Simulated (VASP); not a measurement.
# LuH2 (Fm-3m) in VASP: further runs, part 2 of 2

VASP 6.6.1.

### 5 Relaxation of cell and atoms, PBEsol, target pressure 2 GPa, at which the enthalpy is minimised

This run uses another cell than the first one, of 10.62 Å³/atom.

INCAR

```
  ALGO = Normal
  EDIFF = 1E-7
  EDIFFG = -0.02
  ENCUT = 600
  GGA = PS
  GGA_COMPAT = False
  IBRION = 2
  ISIF = 3
  ISMEAR = -1
  LASPH = True
  LCHARG = False
  LREAL = False
  LWAVE = False
  NELM = 120
  NELMIN = 4
  NSW = 80
  PREC = Accurate
  PSTRESS = 20.0
  SIGMA = 0.1
```

KPOINTS

```
k-points
0
Gamma
  11 11 11
```

POSCAR

```
LuH2
1.0
    0.0000000000      2.5165000000      2.5165000000
    2.5165000000      0.0000000000      2.5165000000
    2.5165000000      2.5165000000      0.0000000000
Lu H
1 2
Direct
    0.0000000000      0.0000000000      0.0000000000
    0.2500000000      0.2500000000      0.2500000000
    0.7500000000      0.7500000000      0.7500000000
```

On the command line:

```
cat potpaw_PBE.64/Lu/POTCAR potpaw_PBE.64/H/POTCAR > POTCAR
mpirun -np 1 vasp_std > vasp.out
```

Wall time 3.3 min (1 thread of Intel Xeon 8259CL, shared host); peak memory 0.2 GiB.

It converged, with:

| Quantity | Value |
| --- | --- |
| Free energy | -13.7071 eV |
| Relaxed volume | 10.01 Å³/atom |
| Relaxed cell | a = 3.489 Å, b = 3.489 Å, c = 3.489 Å, α = 60.00°, β = 60.00°, γ = 60.00° |
| Space group after relaxing (to 0.1 Å) | Fm-3m (No. 225) |
| Energy change on relaxing (the run minimises the enthalpy) | -3.7 meV/atom |
| Ionic steps | 3 |
| Pressure after relaxing | 2.0 GPa |
| Band gap on the k mesh | zero (an odd number of electrons rules out a gap without spin polarisation) |

The path:
```
step  energy change (eV)  largest force (eV/Å)  pressure (GPa)  volume (Å³)
   1              0.0000                0.0000           -3.63        31.87
   2             -0.0127                0.0000            1.46        30.18
   3             -0.0111                0.0000            1.96        30.03
```

Final structure:
```
Lu H
1.0
     0.00000    2.46707    2.46707
     2.46707    0.00000    2.46707
     2.46707    2.46707    0.00000
Lu H
1 2
Cartesian
  0.0000 0.0000 0.0000
  1.2335 1.2335 1.2335
  3.7006 3.7006 3.7006
```

Levels at points of the mesh, in eV from the Fermi level:
```tsv
k point	band 9	band 10	band 11	band 12	band 13	band 14	band 15	band 16	band 17
(0.00, 0.00, 0.00)	-4.73	-4.65	-4.65	-4.65	-0.27	1.44	1.44	1.44	4.46
```

Caveat: the cell is relaxed towards a set pressure, so the run minimises the enthalpy, not the energy; the PAW data sets were made with another functional, which shifts forces and pressure a little; spin-orbit coupling is left out, which moves the levels of the heavy elements; an odd number of electrons without spin polarisation forces a metal; a magnetic or distorted state may lie lower.

### 6 Relaxation of cell and atoms, PBEsol, target pressure 5 GPa, at which the enthalpy is minimised

This run uses another cell than the first one, of 10.62 Å³/atom.

INCAR

```
SYSTEM = LuH2
ALGO     = Normal         ! electronic algorithm
EDIFF    = 1E-7           ! SCF threshold, eV
EDIFFG   = -0.02          ! ionic threshold
ENCUT    = 600            ! plane-wave cutoff, eV
GGA      = PS             ! functional
GGA_COMPAT= .False.      
IBRION   = 2              ! ionic algorithm
ISIF     = 3              ! what is computed and relaxed
ISMEAR   = -1             ! smearing method
LASPH    = .True.         ! aspherical terms in the spheres
LCHARG   = .False.        ! write CHGCAR
LREAL    = .False.        ! projectors in reciprocal space
LWAVE    = .False.        ! write WAVECAR
NELM     = 120            ! most SCF steps
NELMIN   = 4            
NSW      = 80             ! ionic steps
PREC     = Accurate       ! precision mode
PSTRESS  = 50.0         
SIGMA    = 0.1            ! smearing width, eV
```

KPOINTS

```
k-points
0
Gamma
  11 11 11
  0 0 0
```

POSCAR is that of step 5.

Potentials or basis: VASP PAW PBE potentials, release 64 (Lu, H).

On the command line:

```
cat potpaw_PBE.64/Lu/POTCAR potpaw_PBE.64/H/POTCAR > POTCAR
mpirun -np 1 vasp_std > vasp.out
```

Run time: 2.7 min. Hardware: 1 thread of Intel Xeon 8259CL, shared host; peak memory 0.2 GiB.

Results (log left out):

```yaml
Free_energy: -13.6896 eV
Relaxed_volume: 9.74 Å³/atom
Relaxed_cell: a = 3.457 Å, b = 3.457 Å, c = 3.457 Å, α = 60.00°, β = 60.00°, γ = 60.00°
Space_group_after_relaxing_to_0.1_Å: Fm-3m (No. 225)
Energy_change_on_relaxing_the_run_minimises_the_enthalpy: +2.1 meV/atom
Ionic_steps: 3
Pressure_after_relaxing: 5.0 GPa
Band_gap_on_the_k_mesh: zero (an odd number of electrons rules out a gap without spin polarisation)
```

Step by step:
| step | energy change (eV) | largest force (eV/Å) | pressure (GPa) | volume (Å³) |
| --- | --- | --- | --- | --- |
| 1 | 0.0000 | 0.0000 | -3.63 | 31.87 |
| 2 | 0.0038 | 0.0000 | 4.65 | 29.30 |
| 3 | 0.0064 | 0.0000 | 5.00 | 29.22 |

Final structure:
```
CELL_PARAMETERS angstrom
0.00000 2.44463 2.44463
2.44463 0.00000 2.44463
2.44463 2.44463 0.00000
ATOMIC_POSITIONS crystal
Lu 0.00000 0.00000 0.00000
H 0.25000 0.25000 0.25000
H 0.75000 0.75000 0.75000
```

Levels at points of the mesh, in eV from the Fermi level:
| k point | band 10 | band 11 | band 12 | band 13 | band 14 | band 15 | band 16 | band 17 |
| --- | --- | --- | --- | --- | --- | --- | --- | --- |
| (0.00, 0.00, 0.00) | -4.56 | -4.56 | -4.56 | -0.18 | 1.47 | 1.47 | 1.47 | 4.58 |

Caveat: the cell is relaxed towards a set pressure, so the run minimises the enthalpy, not the energy; the PAW data sets were made with another functional, which shifts forces and pressure a little; spin-orbit coupling is left out, which moves the levels of the heavy elements; an odd number of electrons without spin polarisation forces a metal; a magnetic or distorted state may lie lower.

### 7 Relaxation of cell and atoms, PBEsol, target pressure 10 GPa, at which the enthalpy is minimised

This run uses another cell than the first one, of 10.62 Å³/atom.

INCAR

```
  PREC = Accurate
  ENCUT = 600
  EDIFF = 1E-7
  ISMEAR = -1
  SIGMA = 0.1
  LREAL = False
  LASPH = True
  NELM = 120
  ALGO = Normal
  ISIF = 3
  LWAVE = False
  LCHARG = False
  GGA = PS
  IBRION = 2
  NSW = 80
  EDIFFG = -0.02
  PSTRESS = 100.0
  GGA_COMPAT = False
  NELMIN = 4
```

KPOINTS

```
regular mesh
0
Gamma
  11 11 11
```

POSCAR is that of step 6.

Potentials or basis: VASP PAW PBE potentials, release 64 (Lu, H).

On the command line:

```
cat potpaw_PBE.64/Lu/POTCAR potpaw_PBE.64/H/POTCAR > POTCAR
mpirun -np 1 vasp_std > vasp.out
```

OUTCAR:

```text
PREC = Accurate
   ENCUT = 600
   EDIFF = 1E-7
   ISMEAR = -1
   LREAL = False
   LASPH = True
   NELM = 120
   ISIF = 3
   GGA = PS
   IBRION = 2
   NSW = 80
   EDIFFG = -0.02
   PSTRESS = 100.0
   NELMIN = 4

 ion  position               nearest neighbor table
   1  0.000  0.000  0.000-   3 2.18   3 2.18   3 2.18   2 2.18   2 2.18   2 2.18   3 2.18   2 2.18

   2  0.250  0.250  0.250-   1 2.18   1 2.18   1 2.18   1 2.18
   3  0.750  0.750  0.750-   1 2.18   1 2.18   1 2.18   1 2.18

  LATTYP: Found a face centered cubic cell.
 ALAT       =     5.0330000000

  Lattice vectors:

 A1 = (   0.0000000000,   2.5165000000,   2.5165000000)
 A2 = (   2.5165000000,   0.0000000000,   2.5165000000)
 A3 = (   2.5165000000,   2.5165000000,   0.0000000000)

Analysis of symmetry for initial positions (statically):
=====================================================================
 Subroutine PRICEL returns:
[... 175 lines left out ...]
 E-fermi :   2.5303     XC(G=0): -11.1901

 val. band max:        2.5095155846   @ k =   0.4545   0.2727   0.0909
 cond. band min:       2.5849344570   @ k =  -0.4545   0.1818   0.0000
 fundamental gap:      0.0754188724
 Fermi energy:         2.5302926086

 k-point     1 :       0.0000    0.0000    0.0000
  band No.  band energies     occupation
      1     -53.6156      2.00000
      2     -24.1286      2.00000
      3     -24.1286      2.00000
      4     -24.1286      2.00000
      5      -6.7545      2.00000
      6      -2.6810      2.00000
[... 548 lines left out ...]
--------------------------------------- Ionic step        3  -------------------------------------------

 number of electron      27.0000006 magnetization

 Free energy of the ion-electron system (eV)
  ---------------------------------------------------
  ext. energy  EPLUGINS =         0.00000000
  ---------------------------------------------------
  free energy    TOTEN  =       -13.63519060 eV

  energy without entropy =      -13.61576705  energy(sigma->0) =      -13.62547882

 E-fermi :   2.9552     XC(G=0): -11.8331

 val. band max:        2.9261446783   @ k =   0.4545   0.2727   0.0909
 cond. band min:       3.0121486436   @ k =  -0.4545   0.1818   0.0000
 fundamental gap:      0.0860039653
 Fermi energy:         2.9552477358

 k-point     1 :       0.0000    0.0000    0.0000
  band No.  band energies     occupation
      1     -52.7537      2.00000
      2     -23.2115      2.00000
      3     -23.2115      2.00000
      4     -23.2115      2.00000
      5      -6.7779      2.00000
      6      -2.0251      2.00000
[... 505 lines left out ...]
  energy  without entropy=      -13.6157670457  energy(sigma->0) =      -13.62547882

  enthalpy is  TOTEN    =       -11.8840639133 eV   P V=        1.7511266908

 reached required accuracy - stopping structural energy minimisation
```

CONTCAR:

```text
LuH2
   1.00000000000000
     0.0000000000000000    2.4117523930186096    2.4117523930186096
     2.4117523930186096    0.0000000000000000    2.4117523930186096
     2.4117523930186096    2.4117523930186096    0.0000000000000000
  Lu              H
     1     2
Direct
     0.0000000000000000    0.0000000000000000    0.0000000000000000
     0.2500000000000000    0.2500000000000000    0.2500000000000000
     0.7500000000000000    0.7500000000000000    0.7500000000000000

  0.00000000E+00  0.00000000E+00  0.00000000E+00
  0.00000000E+00  0.00000000E+00  0.00000000E+00
  0.00000000E+00  0.00000000E+00  0.00000000E+00
```

It took 3.3 min on 1 thread of Intel Xeon 8259CL, shared host; peak memory 0.2 GiB.

What came out:

- Free energy: -13.6352 eV
- Relaxed volume: 9.35 Å³/atom
- Relaxed cell: a = 3.411 Å, b = 3.411 Å, c = 3.411 Å, α = 60.00°, β = 60.00°, γ = 60.00°
- Space group after relaxing (to 0.1 Å): Fm-3m (No. 225)
- Energy change on relaxing (the run minimises the enthalpy): +20.3 meV/atom
- Ionic steps: 3
- Pressure after relaxing: 10.1 GPa
- Band gap on the k mesh: zero (an odd number of electrons rules out a gap without spin polarisation)

The path:
```csv
step,energy change (eV),largest force (eV/Å),pressure (GPa),volume (Å³)
1,0.0000,0.0000,-3.63,31.87
2,0.0723,0.0000,10.85,27.88
3,0.0608,0.0000,10.15,28.06
```

Final structure:
```xyz
3
Lattice="0.0000 2.4118 2.4118 2.4118 0.0000 2.4118 2.4118 2.4118 0.0000" Properties=species:S:1:pos:R:3 pbc="T T T"
Lu    0.0000    0.0000    0.0000
H     1.2059    1.2059    1.2059
H     3.6176    3.6176    3.6176
```

Levels at points of the mesh, in eV from the Fermi level:
| k point | band 10 | band 11 | band 12 | band 13 | band 14 | band 15 | band 16 | band 17 |
| --- | --- | --- | --- | --- | --- | --- | --- | --- |
| (0.00, 0.00, 0.00) | -4.44 | -4.44 | -4.44 | -0.06 | 1.52 | 1.52 | 1.52 | 4.77 |

Caveat: the cell is relaxed towards a set pressure, so the run minimises the enthalpy, not the energy; the PAW data sets were made with another functional, which shifts forces and pressure a little; spin-orbit coupling is left out, which moves the levels of the heavy elements; an odd number of electrons without spin polarisation forces a metal; a magnetic or distorted state may lie lower.

### 8 Summary

```tsv
task	cell	gap on the mesh (eV)	pressure (GPa)
single point	a = 3.531 Å, angles 60.0°, 3 atoms	none	-1.5
relaxation of cell and atoms	relaxed to -2 GPa from a = 3.559 Å, angles 60.0°, 3 atoms	none	-1.9
relaxation of cell and atoms	relaxed from a = 3.559 Å, angles 60.0°, 3 atoms	none	-0.1
relaxation of cell and atoms	relaxed to 2 GPa from a = 3.559 Å, angles 60.0°, 3 atoms	none	2.0
relaxation of cell and atoms	relaxed to 5 GPa from a = 3.559 Å, angles 60.0°, 3 atoms	none	5.0
relaxation of cell and atoms	relaxed to 10 GPa from a = 3.559 Å, angles 60.0°, 3 atoms	none	10.1
```

Alike in all rows: level PBEsol; potentials or basis VASP PAW PBE potentials, release 64 (Lu, H); no spin polarisation; k mesh 11 × 11 × 11; cutoff (eV) 600; smearing fermi-dirac 0.1 eV.

Caveats: the PAW data sets were made with another functional, which shifts forces and pressure a little; spin-orbit coupling is left out, which moves the levels of the heavy elements; an odd number of electrons without spin polarisation forces a metal; a magnetic or distorted state may lie lower; the cell is relaxed towards a set pressure, so the run minimises the enthalpy, not the energy (at least some runs).

Total energies depend on the potentials used, so only differences within one code and one set of settings carry meaning.

The gap in the log of VASP goes by the Fermi energy; the results here count the filled bands.